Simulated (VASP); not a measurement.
# MgTi2N (Cmmm) in VASP: notebook, part 2 of 2

VASP 6.6.1. Earlier steps stand in the parts before.

## (4) Single point, PBE

This run uses another cell than the first one, of 15.06 Å³/atom.

The input, INCAR:

```
  PREC = Accurate
  ENCUT = 600
  EDIFF = 1E-6
  ISMEAR = 0
  SIGMA = 0.1
  LREAL = F
  LASPH = T
  NELM = 120
  ALGO = Normal
  ISIF = 2
  LWAVE = F
  LCHARG = F
  GGA = PE
  NBANDS = 24
  GGA_COMPAT = F
```

The input, KPOINTS:

```
regular mesh
0
Gamma
  12 12 16
```

The input, POSCAR:

```
MgTi2N
1.0
    2.3819732168     -4.3494244387      0.0000000000
    2.3819732168      4.3494244387      0.0000000000
    0.0000000000      0.0000000000      2.9070935924
Mg Ti N
1 2 1
Direct
    0.0000000000      0.0000000000      0.0000000000
    0.6586949024      0.3413050976      0.5000000000
    0.3413050976      0.6586949024      0.5000000000
    0.5000000000      0.5000000000      0.0000000000
```

Potentials or basis: VASP PAW PBE potentials, release 64 (Mg, Ti_sv, N).

Command:

```bash
$ cat potpaw_PBE.64/Mg/POTCAR potpaw_PBE.64/Ti_sv/POTCAR potpaw_PBE.64/N/POTCAR > POTCAR
$ mpirun -np 1 vasp_std > vasp.out
```

OUTCAR:

```text
PREC = Accurate
   ENCUT = 600
   EDIFF = 1E-6
   ISMEAR = 0
   LREAL = F
   LASPH = T
   NELM = 120
   ISIF = 2
   GGA = PE

 ion  position               nearest neighbor table
   1  0.000  0.000  0.000-   4 2.38   4 2.38   3 3.11   3 3.11   2 3.11   2 3.11   2 3.11   3 3.11
                             3 3.11   2 3.11
   2  0.659  0.341  0.500-   4 2.00   4 2.00   3 2.76   3 2.86   3 2.86   1 3.11   1 3.11   1 3.11
                             1 3.11
   3  0.341  0.659  0.500-   4 2.00   4 2.00   2 2.76   2 2.86   2 2.86   1 3.11   1 3.11   1 3.11
                             1 3.11
[... 852 lines left out ...]
  --------------------------------------------------------------------------------------
  -------------------------------------------------------------------------------------
  Total       -0.1347942      0.0325643      0.0480291      0.0000000      0.0000000      0.0000000
  in kB       -3.5852883      0.8661537      1.2774890      0.0000000      0.0000000      0.0000000
  external PRESSURE =      -0.4805485 kB  Pullay stress =       0.0000000 kB

 VOLUME and BASIS-vectors are now :
 -----------------------------------------------------------------------------
  energy-cutoff  :      600.00
  volume of cell :       60.24
      direct lattice vectors                 reciprocal lattice vectors
     2.381973217 -4.349424439  0.000000000     0.209910001 -0.114957739  0.000000000
     2.381973217  4.349424439  0.000000000     0.209910001  0.114957739  0.000000000
     0.000000000  0.000000000  2.907093592     0.000000000  0.000000000  0.343986173

 POSITION                                       TOTAL-FORCE (eV/Angst)
 -----------------------------------------------------------------------------------
      0.00000      0.00000      0.00000        -0.000000     -0.000000      0.000000
      2.38197     -1.38046      1.45355        -0.000000     -0.046467      0.000000
      2.38197      1.38046      1.45355        -0.000000      0.046467      0.000000
      2.38197      0.00000      0.00000         0.000000      0.000000      0.000000
 -----------------------------------------------------------------------------------
    total drift:                               -0.000000     -0.000000     -0.000000

  FREE ENERGIE OF THE ION-ELECTRON SYSTEM (eV)
  ---------------------------------------------------
  free  energy   TOTEN  =       -28.2457411721 eV

  energy  without entropy=      -28.2316626369  energy(sigma->0) =      -28.23870190
```

stdout:

```text
POSCAR found type information on POSCAR MgTiN
 POSCAR found :  3 types and       4 ions
 scaLAPACK will be used
 LDA part: xc-table for (Slater+PW92), standard interpolation
 POSCAR, INCAR and KPOINTS ok, starting setup
 FFT: planning ... GRIDC
 FFT: planning ... GRID_SOFT
 FFT: planning ... GRID
 WAVECAR not read
 entering main loop
```

Wall time 12 min (1 thread of Oxide Virtual Turin-like, shared host); peak memory 0.68 GiB.

What came out:

- Free energy: -28.2457 eV
- Pressure: 0.0 GPa
- Largest force: 0.046 eV/Å
- Band gap on the k mesh: zero (an odd number of electrons rules out a gap without spin polarisation)

Forces in eV/Å, atoms in the order of the input:
```
Mg   0.000  0.000  0.000
Ti   0.000 -0.046  0.000
Ti   0.000  0.046  0.000
N    0.000  0.000  0.000
```

Levels at points of the mesh, in eV from the Fermi level:
```csv
k point,band 14,band 15,band 16,band 17,band 18,band 19
"(0.00, 0.00, 0.00)",-1.19,-1.08,0.03,1.88,2.18,2.44
"(0.50, 0.00, 0.00)",-1.56,-0.71,-0.39,0.29,1.76,2.20
"(0.50, 0.50, 0.00)",-2.28,-0.53,-0.12,1.65,2.10,2.20
"(0.00, 0.00, 0.50)",-1.32,-0.94,0.35,0.39,0.91,2.89
"(0.50, 0.00, 0.50)",-1.22,0.14,0.34,0.40,2.01,2.15
"(0.50, 0.50, 0.50)",-0.81,-0.46,-0.17,1.04,1.40,1.83
```

## (5) Relaxation of cell and atoms, PBE, collinear spin

This run uses another cell than the first one, of 15.17 Å³/atom.

The input, INCAR:

```
ALGO = Normal
EDIFF = 1E-7
EDIFFG = -0.04
ENCUT = 600
GGA = PE
GGA_COMPAT = False
IBRION = 2
ISIF = 3
ISMEAR = 0
ISPIN = 2
LASPH = True
LCHARG = False
LMAXMIX = 4
LORBIT = 11
LREAL = False
LWAVE = False
MAGMOM = 0 1 1 0
NELM = 200
NELMIN = 4
NSW = 90
PREC = Accurate
SIGMA = 0.1
```

The input, KPOINTS:

```
k-points
0
Gamma
  4 4 6
```

The input, POSCAR:

```
MgTi2N
1.0
    2.3478529200     -4.2372142700      0.0000000000
    2.3478529200      4.2372142700      0.0000000000
    0.0000000000      0.0000000000      3.0492106300
Mg Ti N
1 2 1
Direct
    0.0000000000      0.0000000000      0.0000000000
    0.6718376900      0.3281623100      0.5000000000
    0.3281623100      0.6718376900      0.5000000000
    0.5000000000      0.5000000000      0.0000000000
```

Potentials or basis: VASP PAW PBE potentials, release 64 (Mg, Ti_sv, N).

Command:

```bash
$ cat potpaw_PBE.64/Mg/POTCAR potpaw_PBE.64/Ti_sv/POTCAR potpaw_PBE.64/N/POTCAR > POTCAR
$ mpirun -np 1 vasp_std > vasp.out
```

OUTCAR:

```text
EDIFF = 1E-7
   EDIFFG = -0.04
   ENCUT = 600
   GGA = PE
   IBRION = 2
   ISIF = 3
   ISMEAR = 0
   ISPIN = 2
   LASPH = True
   LORBIT = 11
   LREAL = False
   NELM = 200
   NELMIN = 4
   NSW = 90
   PREC = Accurate

 ion  position               nearest neighbor table
   1  0.000  0.000  0.000-   4 2.35   4 2.35   3 3.16   3 3.16   2 3.16   2 3.16   2 3.16   3 3.16
                             3 3.16   2 3.16   2 3.17   2 3.17   3 3.17   3 3.17
   2  0.672  0.328  0.500-   4 2.11   4 2.11   3 2.70   3 2.70   3 2.91   1 3.16   1 3.16   1 3.16
                             1 3.16   1 3.17   1 3.17
   3  0.328  0.672  0.500-   4 2.11   4 2.11   2 2.70   2 2.70   2 2.91   1 3.16   1 3.16   1 3.16
                             1 3.16   1 3.17   1 3.17
   4  0.500  0.500  0.000-   2 2.11   3 2.11   2 2.11   3 2.11   1 2.35   1 2.35

  LATTYP: Found a base centered orthorhombic cell.
 ALAT       =     4.6957058400
 B/A-ratio  =     1.8047187854
 C/A-ratio  =     0.6493615090

  Lattice vectors:

 A1 = (   2.3478529200,  -4.2372142700,   0.0000000000)
 A2 = (   2.3478529200,   4.2372142700,   0.0000000000)
 A3 = (   0.0000000000,   0.0000000000,   3.0492106300)

Analysis of symmetry for initial positions (statically):
=====================================================================
 Subroutine PRICEL returns:
 Original cell was already a primitive cell.

 Routine SETGRP: Setting up the symmetry group for a
 base centered orthorhombic supercell.

 Subroutine GETGRP returns: Found  8 space group operations
 (whereof  8 operations were pure point group operations)
 out of a pool of  8 trial point group operations.

The static configuration has the point symmetry D_2h.

Analysis of symmetry for dynamics (positions and initial velocities):
=====================================================================
 Subroutine PRICEL returns:
 Original cell was already a primitive cell.

 Routine SETGRP: Setting up the symmetry group for a
 base centered orthorhombic supercell.

 Subroutine GETGRP returns: Found  8 space group operations
 (whereof  8 operations were pure point group operations)
 out of a pool of  8 trial point group operations.

The dynamic configuration has the point symmetry D_2h.

Analysis of structural, dynamic, and magnetic symmetry:
=====================================================================
 Subroutine PRICEL returns:
 Original cell was already a primitive cell.

 Routine SETGRP: Setting up the symmetry group for a
 base centered orthorhombic supercell.

 Subroutine GETGRP returns: Found  8 space group operations
 (whereof  8 operations were pure point group operations)
 out of a pool of  8 trial point group operations.

The overall configuration has the point symmetry D_2h.

 Subroutine INISYM returns: Found  8 space group operations
 (whereof  8 operations are pure point group operations),
 and found     1 'primitive' translations

----------------------------------------------------------------------------------------

                                     Primitive cell

  volume of cell :      60.6693
[... 92 lines left out ...]
   NELM   =    200;   NELMIN=  4; NELMDL= -5     # of ELM steps
   EDIFF  = 0.1E-06   stopping-criterion for ELM
   LREAL  =      F    real-space projection
   EDIFFG = -.4E-01   stopping-criterion for IOM
   NSW    =     90    number of steps for IOM
   IBRION =      2    ionic relax: 0-MD 1-quasi-New 2-CG
   NFREE  =      1    steps in history (QN), initial steepest desc. (CG)
   ISIF   =      3    stress and relaxation
   ISYM   =      2    0-nonsym 1-usesym 2-fastsym
   POTIM  = 0.5000    time-step for ionic-motion
   TEBEG  =    0.0;   TEEND  =   0.0 temperature during run
   PSTRESS=    0.0 pullay stress
   NELECT =      31.0000    total number of electrons
   NUPDOWN=      -1.0000    fix difference up-down
   EMIN   =  10.00;   EMAX   =-10.00  energy-range for DOS
   EFERMI =   0.00;   METHOD = LEGACY
   ISMEAR =     0;   SIGMA  =   0.10  broadening in eV -4-tet -1-fermi 0-gaus
   EFERMI_NEDOS =   21; number of points for ismear=-14 and -15
   IALGO  =     38    algorithm
   IMIX   =      4    mixing-type and parameters
     AMIX     =   0.40;   BMIX     =  1.00
     AMIX_MAG =   1.60;   BMIX_MAG =  1.00
  volume/ion in A,a.u.               =      15.17       102.35
  Fermi-wavevector in a.u.,A,eV,Ry     =   1.308798  2.473269 23.306115  1.712951
  Thomas-Fermi vector in A             =   2.439440
   LORBIT       =     11    0 simple, 1 ext, 2 COOP (PROOUT), +10 PAW based schemes
   GGA     = PE    functional components
   LHFCALC =     F    Hartree Fock is set to
   AEXX    =    0.0000 exact exchange contribution
   IVDW    =     0    specifies the selected vdW correction
   LEPSILON=     F    determine dielectric tensor
   LRPA    =     F    only Hartree local field effects (RPA)
 conjugate gradient relaxation of ions
 spin polarized calculation
 Gauss-broadening in eV      SIGMA  =   0.10
  energy-cutoff  :      600.00
  volume of cell :       60.67
 maximum number of plane-waves:      2045
 NGX is ok and might be reduce to    40
   NGX = 19   NGY = 19   NGZ = 13

--------------------------------------- Ionic step        1  -------------------------------------------

 number of electron      31.0000007 magnetization       0.0011314

 Free energy of the ion-electron system (eV)
  ---------------------------------------------------
  ext. energy  EPLUGINS =         0.00000000
  ---------------------------------------------------
  free energy    TOTEN  =       -27.84917823 eV

  energy without entropy =      -27.82743190  energy(sigma->0) =      -27.83830507

------------------------ aborting loop because EDIFF is reached ----------------------------------------

  FORCE on cell =-STRESS in cart. coord.  units (eV):
  Direction    XX          YY          ZZ          XY          YZ          ZX
  --------------------------------------------------------------------------------------
  -------------------------------------------------------------------------------------
  Total        0.2932481     -1.6153914     -5.6978182      0.0000000      0.0000000      0.0000000
  in kB        7.7442098    -42.6598794   -150.4701782      0.0000000      0.0000000      0.0000000
  external PRESSURE =     -61.7952826 kB  Pullay stress =       0.0000000 kB
[... 97 lines left out ...]
  FREE ENERGIE OF THE ION-ELECTRON SYSTEM (eV)
  ---------------------------------------------------
  free  energy   TOTEN  =       -28.1363724589 eV

  energy  without entropy=      -28.1127658768  energy(sigma->0) =      -28.12456917

[... ionic steps 4 to 8 ...]

--------------------------------------- Ionic step        9  -------------------------------------------

 number of electron      31.0000002 magnetization      -0.0000050

------------------------ aborting loop because EDIFF is reached ----------------------------------------
[... 73 lines left out ...]
--------------------------------------- Ionic step       11  -------------------------------------------

 number of electron      31.0000002 magnetization       0.0000005

 Free energy of the ion-electron system (eV)
  ---------------------------------------------------
  ext. energy  EPLUGINS =         0.00000000
  ---------------------------------------------------
  free energy    TOTEN  =       -28.21841066 eV

  energy without entropy =      -28.19736020  energy(sigma->0) =      -28.20788543

 E-fermi :   6.4390     XC(G=0): -10.7888

 val. band max:        6.4297565816   @ k =  -0.2500   0.2500   0.3333
 cond. band min:       6.4714695392   @ k =   0.5000   0.0000   0.1667
 fundamental gap:      0.0417129575
 Fermi energy:         6.4389883449

 spin component 1

 k-point     1 :       0.0000    0.0000    0.0000
  band No.  band energies     occupation
      1     -50.3750      1.00000
      2     -50.2840      1.00000
      3     -26.8649      1.00000
      4     -26.7413      1.00000
      5     -26.5204      1.00000
      6     -26.4527      1.00000
[... 541 lines left out ...]
     19       8.6172      0.00000
     20       8.6386      0.00000

 [... further k-points ...]

 spin component 2

 k-point     1 :       0.0000    0.0000    0.0000
  band No.  band energies     occupation
      1     -50.3750      1.00000
      2     -50.2840      1.00000
      3     -26.8649      1.00000
      4     -26.7413      1.00000
      5     -26.5204      1.00000
      6     -26.4527      1.00000
[... 574 lines left out ...]
  FREE ENERGIE OF THE ION-ELECTRON SYSTEM (eV)
  ---------------------------------------------------
  free  energy   TOTEN  =       -28.2184106556 eV

  energy  without entropy=      -28.1973602043  energy(sigma->0) =      -28.20788543

 reached required accuracy - stopping structural energy minimisation

 total charge

# of ion       s       p       d       tot
------------------------------------------
    1        0.179   0.163   0.025   0.368
    2        2.207   6.162   1.954  10.323
    3        2.207   6.162   1.954  10.323
    4        1.265   2.471   0.000   3.736
--------------------------------------------------
tot          5.858  14.957   3.933  24.749

 magnetization (x)

# of ion       s       p       d       tot
------------------------------------------
    1       -0.000  -0.000   0.000  -0.000
    2        0.000   0.000   0.000   0.000
    3        0.000   0.000   0.000   0.000
    4       -0.000  -0.000   0.000  -0.000
--------------------------------------------------
tot          0.000  -0.000   0.000   0.000
```

OSZICAR:

```text
N       E                     dE             d eps       ncg     rms          rms(c)
DAV:   1     0.371170305709E+03    0.37117E+03   -0.17421E+04  2248   0.189E+03
[... 134 lines left out ...]
DAV:   2    -0.282188526499E+02    0.74110E-03   -0.11528E-02  2272   0.986E-01    0.162E-01
DAV:   3    -0.282184232042E+02    0.42945E-03   -0.14760E-03  3568   0.350E-01    0.313E-02
DAV:   4    -0.282184152497E+02    0.79545E-05   -0.23352E-04  2968   0.143E-01    0.161E-02
DAV:   5    -0.282184112665E+02    0.39831E-05   -0.23244E-05  3048   0.403E-02    0.744E-03
DAV:   6    -0.282184107267E+02    0.53984E-06   -0.33541E-06  2992   0.162E-02    0.347E-03
DAV:   7    -0.282184106257E+02    0.10094E-06   -0.35062E-07  2540   0.834E-03    0.933E-04
DAV:   8    -0.282184106556E+02   -0.29851E-07   -0.11954E-07  1768   0.305E-03
  11 F= -.28218411E+02 E0= -.28207885E+02  d E =-.362972E-03  mag=     0.0000
```

CONTCAR:

```text
MgTi2N
   1.00000000000000
     2.3892453420393922   -4.3413064034830526    0.0000000000000000
     2.3892453420393922    4.3413064034830526    0.0000000000000000
     0.0000000000000000    0.0000000000000000    2.9083169116769616
  Mg              Ti              N
     1     2     1
Direct
     0.0000000000000000    0.0000000000000000    1.0000000000000000
     0.6586321758108820    0.3413678241891180    0.5000000000000000
     0.3413678241891180    0.6586321758108820    0.5000000000000000
     0.5000000000000000    0.5000000000000000    1.0000000000000000

  0.00000000E+00  0.00000000E+00  0.00000000E+00
  0.00000000E+00  0.00000000E+00  0.00000000E+00
  0.00000000E+00  0.00000000E+00  0.00000000E+00
  0.00000000E+00  0.00000000E+00  0.00000000E+00
```

It took 8.3 min on 1 thread of Oxide Virtual Turin-like, shared host; peak memory 0.24 GiB.

What came out:

```
Free energy                                           : -28.2184 eV
Relaxed volume                                        : 15.08 Å³/atom
Relaxed cell                                          : a = 4.955 Å, b = 4.955 Å, c = 2.908 Å, α = 90.00°, β = 90.00°, γ = 122.35°
Space group after relaxing (to 0.1 Å)                 : Cmmm (No. 65)
Energy gained by relaxing                             : 92.3 meV/atom
Ionic steps                                           : 11
Pressure after relaxing                               : 0.0 GPa
Largest force after relaxing                          : 0.009 eV/Å
Net moment                                            : 0.00 μB per cell
Valence electrons inside the program's atomic spheres : Mg 0.37; Ti 10.32; N 3.74
```

Forces in eV/Å, atoms in the order of the input:
```
Mg   0.000  0.000  0.000
Ti   0.000 -0.009  0.000
Ti   0.000  0.009  0.000
N    0.000  0.000  0.000
```

Step by step:
```csv
step,energy change (eV),largest force (eV/Å),pressure (GPa),volume (Å³)
1,0.0000,2.0219,-6.18,60.67
2,-0.1801,0.9383,12.59,55.60
3,-0.2872,0.3963,4.28,57.38
4,-0.3632,0.1456,1.02,59.64
5,-0.3661,0.0808,0.31,60.21
6,-0.3661,0.0873,0.38,60.16
7,-0.3683,0.0805,-0.25,60.45
8,-0.3683,0.0792,-0.35,60.49
9,-0.3688,0.0435,0.18,60.31
10,-0.3689,0.0198,0.08,60.35
11,-0.3692,0.0088,0.01,60.33
```

Final structure:
```cif
data_structure
_symmetry_space_group_name_H-M 'P 1'
_symmetry_Int_Tables_number 1
_cell_length_a 4.9553
_cell_length_b 4.9553
_cell_length_c 2.9083
_cell_angle_alpha 90.000
_cell_angle_beta 90.000
_cell_angle_gamma 122.347
_cell_volume 60.33
loop_
_atom_site_label
_atom_site_type_symbol
_atom_site_fract_x
_atom_site_fract_y
_atom_site_fract_z
_atom_site_occupancy
Mg1 Mg 0.00000 0.00000 0.00000 1
Ti1 Ti 0.65863 0.34137 0.50000 1
Ti2 Ti 0.34137 0.65863 0.50000 1
N1 N 0.50000 0.50000 0.00000 1
```

Levels at points of the mesh, in eV from the Fermi level:
Spin up:
| k point | band 13 | band 14 | band 15 | band 16 | band 17 | band 18 | band 19 | band 20 |
| --- | --- | --- | --- | --- | --- | --- | --- | --- |
| (0.00, 0.00, 0.00) | -3.91 | -1.14 | -1.03 | 0.06 | 1.92 | 2.20 | 2.49 | 2.49 |
| (0.50, 0.00, 0.00) | -1.82 | -1.53 | -0.67 | -0.36 | 0.33 | 1.80 | 2.24 | 2.33 |
| (0.50, 0.50, 0.00) | -3.57 | -2.24 | -0.49 | -0.10 | 1.69 | 2.13 | 2.24 | 2.70 |
| (0.00, 0.00, 0.50) | -1.34 | -1.29 | -0.90 | 0.38 | 0.44 | 0.95 | 2.91 | 3.06 |
| (0.50, 0.00, 0.50) | -1.25 | -1.17 | 0.16 | 0.39 | 0.42 | 2.05 | 2.18 | 2.20 |
| (0.50, 0.50, 0.50) | -1.12 | -0.77 | -0.42 | -0.13 | 1.08 | 1.46 | 1.86 | 2.68 |
Spin down:
| k point | band 14 | band 15 | band 16 | band 17 | band 18 | band 19 |
| --- | --- | --- | --- | --- | --- | --- |
| (0.00, 0.00, 0.00) | -1.14 | -1.03 | 0.06 | 1.92 | 2.20 | 2.49 |
| (0.50, 0.00, 0.00) | -1.53 | -0.67 | -0.36 | 0.33 | 1.80 | 2.24 |
| (0.50, 0.50, 0.00) | -2.24 | -0.49 | -0.10 | 1.69 | 2.13 | 2.24 |
| (0.00, 0.00, 0.50) | -1.29 | -0.90 | 0.38 | 0.44 | 0.95 | 2.91 |
| (0.50, 0.00, 0.50) | -1.17 | 0.16 | 0.39 | 0.42 | 2.05 | 2.18 |
| (0.50, 0.50, 0.50) | -0.77 | -0.42 | -0.13 | 1.08 | 1.46 | 1.86 |

Caveat: the k points lie up to 0.38 Å⁻¹ apart in the final cell.

## (6) Summary

```csv
task,spin,cell,k mesh,gap on the mesh (eV),pressure (GPa),moment (μB),largest force (eV/Å)
single point,collinear,"a = 4.958, b = 4.958, c = 2.910 Å, angles 90.0, 90.0, 122.4°, 4 atoms, atomic positions A",4 × 4 × 6,none,0.0,0.00,0.05
single point,collinear,"a = 4.844, b = 4.844, c = 3.049 Å, angles 90.0, 90.0, 122.0°, 4 atoms, atomic positions B",4 × 4 × 6,none,-6.2,0.00,2.02
single point,off,"a = 4.959, b = 4.959, c = 2.907 Å, angles 90.0, 90.0, 122.6°, 4 atoms, atomic positions C",12 × 12 × 16,none,0.0,-,0.05
relaxation of cell and atoms,collinear,"relaxed from a = 4.844, b = 4.844, c = 3.049 Å, angles 90.0, 90.0, 122.0°, 4 atoms, atomic positions B",4 × 4 × 6,none,0.0,0.00,0.01
```

Alike in all rows: level PBE; potentials or basis VASP PAW PBE potentials, release 64 (Mg, Ti_sv, N); cutoff (eV) 600; smearing gaussian 0.1 eV.

Caveats: some runs use coarse meshes; forces of over 1 eV/Å act on the atoms, so gaps and moduli don't describe the material at rest (at least some runs).

Absolute energies hang on the potentials; compare differences alone.

The gap in the log of VASP goes by the Fermi energy; the results here count the filled bands.